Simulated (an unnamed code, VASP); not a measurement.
## Two plane-wave programs on Ni

```
Ni
1.0
    -1.40509    1.37754    1.40509
     1.34999   -1.37754    1.34999
     1.40509    1.37754   -1.40509
Ni
1
Direct
  0.00000 0.00000 0.00000
```

Change from the starting cell: strain -0.0400 x Voigt [0, 0, 0, 0, 1, 0], atoms carried along.

Alike in both runs: task single point; functional PBEsol; k mesh 30 × 30 × 30; occupations gaussian, width 0.15 eV; collinear spin.

|  | VASP | unnamed code |
| --- | --- | --- |
| version | VASP 6.6.1 | unnamed code |
| potentials or method | VASP PAW PBE potentials, release 64 (Ni) | scalar-relativistic, plane waves, PAW |
| plane-wave cutoff (eV) | 520 | 420 |
| valence electrons in the cell | 10 | 18 |

|  | VASP | unnamed code | unnamed code less VASP |
| --- | --- | --- | --- |
| gap on the k mesh at the Fermi level (eV) | none | none | - |
| pressure (GPa) | 0.6 | 0.6 | -0.02 |
| traceless stress, the component that is largest in VASP (GPa) | 6.77 | 6.92 | +0.148 |
| net moment per atom (μB) | 0.51 | 0.52 | +0.011 |
| size of the moment on the site where the two differ most (μB) | 0.51 | 0.54 | +0.032 |

VASP's potentials were made for PBE, not for PBEsol. Site moments also hang on the region over which each program counts them. A gap of «none» marks a metal or a gap that the smearing closes. The functional is the same, so the differences come from potentials, cutoffs and numerics. VASP's potentials hold 10 valence electrons a cell and the unnamed code's 18, so a difference there can come from the potentials and not from the codes.

Cost of the runs:

|  | VASP | unnamed code |
| --- | --- | --- |
| wall time | not given | 152 s |
| run on | 1 core | 1 thread |
| processor | virtual AMD Turin | virtual AMD Turin (Zen 5) |
| launch command | `mpirun -np 1 vasp_std > vasp.out` | `dft run input.yaml --threads 1 --pin off --max-ram 2560MiB --backend cpu --events-out ev --progress --plain --runs-dir out` |

Each run was timed once on a host shared with other jobs, which can slow it. A run may also have computed things that aren't shown. The unnamed code was a development build.
